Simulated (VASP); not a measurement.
# SnO2 (Pca2_1) in VASP: notebook

The runs below take SnO2 through single point, with PBE.

Program: VASP 6.6.1. These are calculated values, not measurements. Logs are shortened: lines on timing, memory, paths and dates and some standing lists are left out, and cuts for length are marked.

**1. The cell of the first run**

Symmetry: Pca2_1, No. 29, orthorhombic system. Conventional cell: a = 5.170 Å, b = 5.170 Å, c = 5.170 Å, α = 90.00°, β = 90.00°, γ = 90.00°. Sn (site symmetry 1) has 6 O at 1.87 to 2.37 Å within 2.5 Å. Within 2.9 Å of O (site symmetry 1) lie 3 Sn at 2.01 to 2.37 Å and 7 O at 2.74 to 2.88 Å. O (site symmetry 1) has 3 Sn at 1.87 to 2.25 Å within 2.5 Å.

**2. Single point, PBE (all Sn atoms moved -0.300 Å, as atom 1 along Cartesian [1 0 0])**

INCAR reads:

```
PREC = Accurate ; ENCUT = 520
EDIFF = 1E-6 ; ISMEAR = 0
SIGMA = 0.05 ; LREAL = False
LASPH = True ; NELM = 100
ALGO = Normal ; ISIF = 2
LWAVE = False ; LCHARG = False
GGA = PE ; NBANDS = 64
KPAR = 4
```

KPOINTS reads:

```
Automatic mesh
0
Gamma
  8 8 8
```

POSCAR reads:

```
SnO2
1.0
    5.1697993239      0.0000000000      0.0000000000
    0.0000000000      5.1697993239      0.0000000000
    0.0000000000      0.0000000000      5.1697993239
Sn O
4 8
Direct
   -0.0580293317      0.5000000000      0.5000000000
    0.4419706683      0.5000000000      0.0000000000
    0.4419706683      0.0000000000      0.5000000000
   -0.0580293317      0.0000000000      0.0000000000
    0.3390931048      0.1609068952      0.8390931048
    0.1609068952      0.8390931048      0.3390931048
    0.8390931048      0.3390931048      0.1609068952
    0.6609068952      0.6609068952      0.6609068952
    0.3390931048      0.3390931048      0.3390931048
    0.1609068952      0.6609068952      0.8390931048
    0.8390931048      0.1609068952      0.6609068952
    0.6609068952      0.8390931048      0.1609068952
```

Potentials or basis: VASP PAW PBE potentials, release 64 (Sn_d, O).

Started as:

```bash
$ cat potpaw_PBE.64/Sn_d/POTCAR potpaw_PBE.64/O/POTCAR > POTCAR
$ mpirun -np 4 vasp_std > vasp.out
```

OUTCAR:

```text
PREC = Accurate
   ENCUT = 520
   EDIFF = 1E-6
   ISMEAR = 0
   LREAL = False
   LASPH = True
   NELM = 100
   ISIF = 2
   GGA = PE

 ion  position               nearest neighbor table
   1  0.942  0.500  0.500-   8 1.87   7 2.01  11 2.01  10 2.25   6 2.25   9 2.37   2 3.66   3 3.66
                             4 3.66   2 3.66   4 3.66   3 3.66   4 3.66   4 3.66   2 3.66   3 3.66
   2  0.442  0.500  0.000-  10 1.87   9 2.01   5 2.01   8 2.25  12 2.25   7 2.37   1 3.66   3 3.66
                             4 3.66   1 3.66   3 3.66   3 3.66   4 3.66   3 3.66   1 3.66   4 3.66
   3  0.442  0.000  0.500-   6 1.87   5 2.01   9 2.01   8 2.25  12 2.25  11 2.37   1 3.66   2 3.66
                             4 3.66   2 3.66   4 3.66   1 3.66   2 3.66   2 3.66   1 3.66   4 3.66
   4  0.942  0.000  0.000-  12 1.87  11 2.01   7 2.01   6 2.25  10 2.25   5 2.37   1 3.66   2 3.66
                             3 3.66   1 3.66   3 3.66   1 3.66   2 3.66   1 3.66   2 3.66   3 3.66
   5  0.339  0.161  0.839-   2 2.01   3 2.01   4 2.37
   6  0.161  0.839  0.339-   3 1.87   1 2.25   4 2.25
   7  0.839  0.339  0.161-   1 2.01   4 2.01   2 2.37
   8  0.661  0.661  0.661-   1 1.87   2 2.25   3 2.25
   9  0.339  0.339  0.339-   2 2.01   3 2.01   1 2.37
  10  0.161  0.661  0.839-   2 1.87   1 2.25   4 2.25
  11  0.839  0.161  0.661-   1 2.01   4 2.01   3 2.37
  12  0.661  0.839  0.161-   4 1.87   3 2.25   2 2.25

  LATTYP: Found a simple cubic cell.
 ALAT       =     5.1697993239

  Lattice vectors:

 A1 = (   5.1697993239,   0.0000000000,   0.0000000000)
 A2 = (   0.0000000000,   5.1697993239,   0.0000000000)
 A3 = (   0.0000000000,   0.0000000000,   5.1697993239)

Analysis of symmetry for initial positions (statically):
=====================================================================
 Subroutine PRICEL returns:
 Original cell was already a primitive cell.

 Routine SETGRP: Setting up the symmetry group for a
 simple cubic supercell.

 Subroutine GETGRP returns: Found  4 space group operations
 (whereof  1 operations were pure point group operations)
 out of a pool of 48 trial point group operations.

The static configuration has the point symmetry C_1 .
 The point group associated with its full space group is C_2v.

Analysis of symmetry for dynamics (positions and initial velocities):
=====================================================================
 Subroutine PRICEL returns:
 Original cell was already a primitive cell.

 Routine SETGRP: Setting up the symmetry group for a
 simple cubic supercell.

 Subroutine GETGRP returns: Found  4 space group operations
 (whereof  1 operations were pure point group operations)
 out of a pool of 48 trial point group operations.

The dynamic configuration has the point symmetry C_1 .
 The point group associated with its full space group is C_2v.

 Subroutine INISYM returns: Found  4 space group operations
 (whereof  1 operations are pure point group operations),
 and found     1 'primitive' translations

----------------------------------------------------------------------------------------

                                     Primitive cell

  volume of cell :     138.1723

  direct lattice vectors                    reciprocal lattice vectors
     5.169799324  0.000000000  0.000000000     0.193431106  0.000000000  0.000000000
     0.000000000  5.169799324  0.000000000     0.000000000  0.193431106  0.000000000
     0.000000000  0.000000000  5.169799324     0.000000000  0.000000000  0.193431106

  length of vectors
     5.169799324  5.169799324  5.169799324     0.193431106  0.193431106  0.193431106

  position of ions in fractional coordinates (direct lattice)
     0.941970668  0.500000000  0.500000000
     0.441970668  0.500000000  0.000000000
     0.441970668  0.000000000  0.500000000
     0.941970668  0.000000000  0.000000000
     0.339093105  0.160906895  0.839093105
     0.160906895  0.839093105  0.339093105
     0.839093105  0.339093105  0.160906895
     0.660906895  0.660906895  0.660906895
     0.339093105  0.339093105  0.339093105
     0.160906895  0.660906895  0.839093105
     0.839093105  0.160906895  0.660906895
     0.660906895  0.839093105  0.160906895

  ion indices of the primitive-cell ions
   primitive index   ion index
                 1           1
                 2           2
                 3           3
                 4           4
                 5           5
                 6           6
                 7           7
                 8           8
                 9           9
                10          10
                11          11
                12          12

----------------------------------------------------------------------------------------

 KPOINTS: Automatic mesh

Automatic generation of k-mesh.
 Grid dimensions read from file:
 generate k-points for:    8    8    8

 Generating k-lattice:

  Cartesian coordinates                     Fractional coordinates (reciprocal lattice)
     0.024178888  0.000000000  0.000000000     0.125000000  0.000000000  0.000000000
     0.000000000  0.024178888  0.000000000     0.000000000  0.125000000  0.000000000
     0.000000000  0.000000000  0.024178888     0.000000000  0.000000000  0.125000000

  Length of vectors
     0.024178888  0.024178888  0.024178888

  Shift w.r.t. Gamma in fractional coordinates (k-lattice)
     0.000000000  0.000000000  0.000000000

 Subroutine IBZKPT returns following result:
 ===========================================

 Found    125 irreducible k-points:

 Following reciprocal coordinates:
            Coordinates               Weight
  0.000000  0.000000  0.000000      1.000000
  0.125000  0.000000  0.000000      2.000000
  0.000000  0.125000  0.000000      2.000000
  0.000000  0.000000  0.125000      2.000000
  0.250000  0.000000  0.000000      2.000000
  0.000000  0.250000  0.000000      2.000000
[... 16 lines left out ...]
  0.375000  0.125000  0.000000      4.000000
  0.000000  0.375000  0.125000      4.000000
 [... further k-points ...]
   k-points           NKPTS =    125   k-points in BZ     NKDIM =    125   number of bands    NBANDS=     64
   number of dos      NEDOS =    301   number of ions     NIONS =     12
   total plane-waves  NPLWV =  64000
   dimension x,y,z NGX =    40 NGY =   40 NGZ =   40
   dimension x,y,z NGXF=    80 NGYF=   80 NGZF=   80
   ions per type =               4   8
   NGX,Y,Z   is equivalent  to a cutoff of  12.86, 12.86, 12.86 a.u.
   NGXF,Y,Z  is equivalent  to a cutoff of  25.73, 25.73, 25.73 a.u.
 SYSTEM =  unknown system
   PREC   = accura    normal or accurate (medium, high low for compatibility)
   ISTART =      0    job   : 0-new  1-cont  2-samecut
   ICHARG =      2    charge: 1-file 2-atom 10-const
   ISPIN  =      1    spin polarized calculation?
   LNONCOLLINEAR =      F non collinear calculations
   LSORBIT =      F    spin-orbit coupling
   LASPH  =      T    aspherical Exc in radial PAW
   ENCUT  =  520.0 eV  38.22 Ry    6.18 a.u.   9.61  9.61  9.61*2*pi/ulx,y,z
   NELM   =    100;   NELMIN=  2; NELMDL= -5     # of ELM steps
   EDIFF  = 0.1E-05   stopping-criterion for ELM
   LREAL  =      F    real-space projection
   EDIFFG = 0.1E-04   stopping-criterion for IOM
   NSW    =      0    number of steps for IOM
   IBRION =     -1    ionic relax: 0-MD 1-quasi-New 2-CG
   NFREE  =      0    steps in history (QN), initial steepest desc. (CG)
   ISIF   =      2    stress and relaxation
   ISYM   =      2    0-nonsym 1-usesym 2-fastsym
   POTIM  = 0.5000    time-step for ionic-motion
   TEBEG  =    0.0;   TEEND  =   0.0 temperature during run
   PSTRESS=    0.0 pullay stress
   NELECT =     104.0000    total number of electrons
   NUPDOWN=      -1.0000    fix difference up-down
   EMIN   =  10.00;   EMAX   =-10.00  energy-range for DOS
   EFERMI =   0.00;   METHOD = LEGACY
   ISMEAR =     0;   SIGMA  =   0.05  broadening in eV -4-tet -1-fermi 0-gaus
   EFERMI_NEDOS =   21; number of points for ismear=-14 and -15
   IALGO  =     38    algorithm
   IMIX   =      4    mixing-type and parameters
     AMIX     =   0.40;   BMIX     =  1.00
     AMIX_MAG =   1.60;   BMIX_MAG =  1.00
  volume/ion in A,a.u.               =      11.51        77.70
  Fermi-wavevector in a.u.,A,eV,Ry     =   1.489175  2.814132 30.172834  2.217641
  Thomas-Fermi vector in A             =   2.602116
   LORBIT       =      0    0 simple, 1 ext, 2 COOP (PROOUT), +10 PAW based schemes
   GGA     = PE    functional components
   LHFCALC =     F    Hartree Fock is set to
   AEXX    =    0.0000 exact exchange contribution
   IVDW    =     0    specifies the selected vdW correction
   LEPSILON=     F    determine dielectric tensor
   LRPA    =     F    only Hartree local field effects (RPA)
 non-spin polarized calculation
 Gauss-broadening in eV      SIGMA  =   0.05
  energy-cutoff  :      520.00
  volume of cell :      138.17
 maximum number of plane-waves:      3767
 NGX is ok and might be reduce to    40

 number of electron     104.0000012 magnetization

 Free energy of the ion-electron system (eV)
  ---------------------------------------------------
  ext. energy  EPLUGINS =         0.00000000
  ---------------------------------------------------
  free energy    TOTEN  =       -71.11494811 eV

  energy without entropy =      -71.11494811  energy(sigma->0) =      -71.11494811

 E-fermi :   6.8875     XC(G=0): -11.6178

 val. band max:        6.6257947168   @ k =   0.0000   0.5000   0.0000
 cond. band min:       7.1948492083   @ k =   0.0000   0.0000   0.0000
 fundamental gap:      0.5690544915
 Fermi energy:         6.8874662795

 k-point     1 :       0.0000    0.0000    0.0000
  band No.  band energies     occupation
      1     -14.4348      2.00000
      2     -14.3838      2.00000
      3     -14.3139      2.00000
      4     -13.8666      2.00000
      5     -13.8267      2.00000
      6     -13.7422      2.00000
[... 56 lines left out ...]
     63      15.5884      0.00000
     64      17.7517      0.00000

 k-point     2 :       0.1250    0.0000    0.0000
  band No.  band energies     occupation
      1     -14.4167      2.00000
      2     -14.3663      2.00000
      3     -14.2981      2.00000
      4     -13.8915      2.00000
      5     -13.8462      2.00000
      6     -13.7631      2.00000
[... 1530 lines left out ...]
     63      16.4053      0.00000
     64      17.0407      0.00000

 [... further k-points ...]
[... 5 lines left out ...]
  --------------------------------------------------------------------------------------
  -------------------------------------------------------------------------------------
  Total       11.0664976      7.9081940      7.7036359      0.0000000      0.0000000      0.0000000
  in kB      128.3215868     91.6994730     89.3275199      0.0000000      0.0000000      0.0000000
  external PRESSURE =     103.1161932 kB  Pullay stress =       0.0000000 kB

 VOLUME and BASIS-vectors are now :
 -----------------------------------------------------------------------------
  energy-cutoff  :      520.00
  volume of cell :      138.17
      direct lattice vectors                 reciprocal lattice vectors
     5.169799324  0.000000000  0.000000000     0.193431106  0.000000000  0.000000000
     0.000000000  5.169799324  0.000000000     0.000000000  0.193431106  0.000000000
     0.000000000  0.000000000  5.169799324     0.000000000  0.000000000  0.193431106

 POSITION                                       TOTAL-FORCE (eV/Angst)
 -----------------------------------------------------------------------------------
      4.86980      2.58490      2.58490         4.077294     -0.348869     -1.269100
      2.28490      2.58490      0.00000         4.077294     -0.348869      1.269100
      2.28490      0.00000      2.58490         4.077294      0.348869      1.269100
      4.86980      0.00000      0.00000         4.077294      0.348869     -1.269100
      1.75304      0.83186      4.33794        -0.909734     -0.845519      0.545182
      0.83186      4.33794      1.75304        -3.167560     -1.978220     -1.720960
      4.33794      1.75304      0.83186        -0.909734      0.845519     -0.545182
      3.41676      3.41676      3.41676        -3.167560      1.978220      1.720960
      1.75304      1.75304      1.75304        -0.909734      0.845519      0.545182
      0.83186      3.41676      4.33794        -3.167560      1.978220     -1.720960
      4.33794      0.83186      3.41676        -0.909734     -0.845519     -0.545182
      3.41676      4.33794      0.83186        -3.167560     -1.978220      1.720960
 -----------------------------------------------------------------------------------
    total drift:                                0.001265     -0.000000      0.000006

  FREE ENERGIE OF THE ION-ELECTRON SYSTEM (eV)
  ---------------------------------------------------
  free  energy   TOTEN  =       -71.1149481088 eV

  energy  without entropy=      -71.1149481088  energy(sigma->0) =      -71.11494811
```

Run time: 7.4 min. Hardware: 4 MPI ranks of Oxide Virtual Turin-like, shared host; peak memory 0.75 GiB.

Results:

```yaml
Free_energy: -71.1149 eV
Pressure: 10.3 GPa
Largest_force: 4.284 eV/Å
Band_gap_on_the_k_mesh: 0.57 eV (least direct gap 0.62 eV)
```

Forces on the atoms (eV/Å):
```
Sn   4.077 -0.349 -1.269
Sn   4.077 -0.349  1.269
Sn   4.077  0.349  1.269
Sn   4.077  0.349 -1.269
O   -0.910 -0.846  0.545
O   -3.168 -1.978 -1.721
O   -0.910  0.846 -0.545
O   -3.168  1.978  1.721
O   -0.910  0.846  0.545
O   -3.168  1.978 -1.721
O   -0.910 -0.846 -0.545
O   -3.168 -1.978  1.721
```

Stress tensor (GPa, compression positive):
```
12.83  0.00  0.00
 0.00  9.17  0.00
 0.00  0.00  8.93
```

Caveat: the cell differs from its parent crystal (all Sn atoms moved -0.300 Å, as atom 1 along Cartesian [1 0 0]); the cell stands under pressure; semilocal functionals underestimate gaps, and a narrow one can read as zero; spin-orbit coupling is left out, which moves the levels of the heavy elements; forces of over 1 eV/Å act on the atoms, so gaps and moduli don't describe the material at rest.

**3. Single point, PBE (all Sn atoms moved -0.150 Å, as atom 1 along Cartesian [1 0 0])**

INCAR reads:

```
SYSTEM = SnO2
ALGO     = Normal         ! electronic algorithm
EDIFF    = 1E-6           ! SCF threshold, eV
ENCUT    = 520            ! plane-wave cutoff, eV
GGA      = PE             ! functional
ISIF     = 2              ! what is computed and relaxed
ISMEAR   = 0              ! smearing method
KPAR     = 4            
LASPH    = .True.         ! aspherical terms in the spheres
LCHARG   = .False.        ! write CHGCAR
LREAL    = .False.        ! projectors in reciprocal space
LWAVE    = .False.        ! write WAVECAR
NBANDS   = 64             ! bands
NELM     = 80             ! most SCF steps
PREC     = Accurate       ! precision mode
SIGMA    = 0.05           ! smearing width, eV
```

KPOINTS reads:

```
k-points
0
Gamma
  8 8 8
  0 0 0
```

POSCAR, as its differences from that of step 2:

```diff
@@ -8,6 +8,6 @@
 Direct
-   -0.0580293317      0.5000000000      0.5000000000
-    0.4419706683      0.5000000000      0.0000000000
-    0.4419706683      0.0000000000      0.5000000000
-   -0.0580293317      0.0000000000      0.0000000000
+   -0.0290146659      0.5000000000      0.5000000000
+    0.4709853341      0.5000000000      0.0000000000
+    0.4709853341      0.0000000000      0.5000000000
+   -0.0290146659      0.0000000000      0.0000000000
     0.3390931048      0.1609068952      0.8390931048
```

Potentials or basis: VASP PAW PBE potentials, release 64 (Sn_d, O).

Started as:

```bash
$ cat potpaw_PBE.64/Sn_d/POTCAR potpaw_PBE.64/O/POTCAR > POTCAR
$ mpirun -np 4 vasp_std > vasp.out
```

Wall time 6.4 min (4 MPI ranks of Oxide Virtual Turin-like, shared host); peak memory 0.75 GiB.

It converged, with:

* Free energy: -72.8688 eV
* Pressure: 2.9 GPa
* Largest force: 1.902 eV/Å
* Band gap on the k mesh: 0.56 eV (least direct gap 0.64 eV)

Forces on the atoms (eV/Å):
```
Sn   1.857  0.061 -0.405
Sn   1.857  0.061  0.405
Sn   1.857 -0.061  0.405
Sn   1.857 -0.061 -0.405
O   -0.654 -0.485  0.340
O   -1.203 -0.741 -0.605
O   -0.654  0.485 -0.340
O   -1.203  0.741  0.605
O   -0.654  0.485  0.340
O   -1.203  0.741 -0.605
O   -0.654 -0.485 -0.340
O   -1.203 -0.741  0.605
```

Stress tensor (GPa, compression positive):
```
3.63 0.00 0.00
0.00 2.63 0.00
0.00 0.00 2.58
```

Levels at points of the mesh, in eV from the valence-band top:
```
           k point  band 48  band 49  band 50  band 51  band 52  band 53  band 54  band 55  band 56  band 57
(0.00, 0.00, 0.00)    -0.75    -0.37    -0.11    -0.10    -0.08     0.56     5.60     5.66     5.68     7.36
(0.50, 0.00, 0.00)    -0.78    -0.50    -0.50    -0.05    -0.05     3.62     3.62     4.78     4.78     7.73
(0.00, 0.50, 0.00)    -0.71    -0.52    -0.47    -0.09     0.00     3.59     3.59     4.82     4.85     7.56
(0.00, 0.00, 0.50)    -0.75    -0.48    -0.48    -0.05    -0.05     3.59     3.59     4.82     4.82     7.62
(0.50, 0.50, 0.00)    -1.11    -0.40    -0.40    -0.31    -0.31     4.45     4.45     4.48     4.48     7.63
(0.00, 0.50, 0.50)    -1.13    -0.44    -0.44    -0.26    -0.26     4.41     4.41     4.51     4.51     7.68
(0.50, 0.00, 0.50)    -1.17    -0.36    -0.36    -0.36    -0.36     4.46     4.46     4.46     4.46     7.80
(0.50, 0.50, 0.50)    -1.22    -0.67    -0.67    -0.67    -0.67     4.91     4.91     4.91     4.91     7.31
```

Caveat: the cell differs from its parent crystal (all Sn atoms moved -0.150 Å, as atom 1 along Cartesian [1 0 0]); semilocal functionals underestimate gaps, and a narrow one can read as zero; spin-orbit coupling is left out, which moves the levels of the heavy elements; forces of over 1 eV/Å act on the atoms, so gaps and moduli don't describe the material at rest. A k mesh can miss the band edges.
